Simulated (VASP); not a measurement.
## In5IrPt: single point with PBE

Crystal: In5IrPt.

```
CELL_PARAMETERS angstrom
4.58588 0.00000 0.00000
0.00000 4.58588 0.00000
0.00000 0.00000 7.34806
ATOMIC_POSITIONS crystal
In 0.50000 0.50000 0.00000
In 0.50000 0.00000 0.29974
In 0.00000 0.50000 0.29974
In 0.50000 0.00000 0.70026
In 0.00000 0.50000 0.70026
Ir 0.00000 0.00000 0.50000
Pt 0.00000 0.00000 0.00000
```

```yaml
Program: VASP 6.6.1
Task: single point
Functional: PBE
Potentials_or_basis: VASP PAW PBE potentials, release 64 (In_d, Ir, Pt)
Cutoff: 400 eV
k_mesh: 7 × 7 × 5
Occupations: fermi-dirac, width 0.1498 eV
Spin: no spin polarisation
Dipole_correction: no
k_mesh_for_the_DOS: 11 × 11 × 8
Occupations_for_the_DOS: tetrahedron
Further_INCAR_settings: ALGO = Normal; EDIFF = 1e-06
```

```yaml
Valence_electrons_inside_the_program's_atomic_spheres: In 11.35, 11.41 (each value once); Ir 8.42; Pt 8.99
```

Levels at points of the mesh, in eV from the Fermi level:
| k point | band 40 | band 41 | band 42 | band 43 | band 44 | band 45 |
| --- | --- | --- | --- | --- | --- | --- |
| (0.00, 0.00, 0.00) | -0.96 | -0.28 | 0.59 | 1.30 | 1.80 | 2.29 |
| (0.00, 0.00, 0.50) | -0.29 | -0.29 | 0.10 | 0.10 | 0.42 | 0.51 |

Run time: 9.5 min on 1 thread of Oxide Virtual Turin-like Processor, on a shared host, peak memory 0.5 GiB.

Caveat: spin-orbit coupling is left out, which moves the levels of the heavy elements.
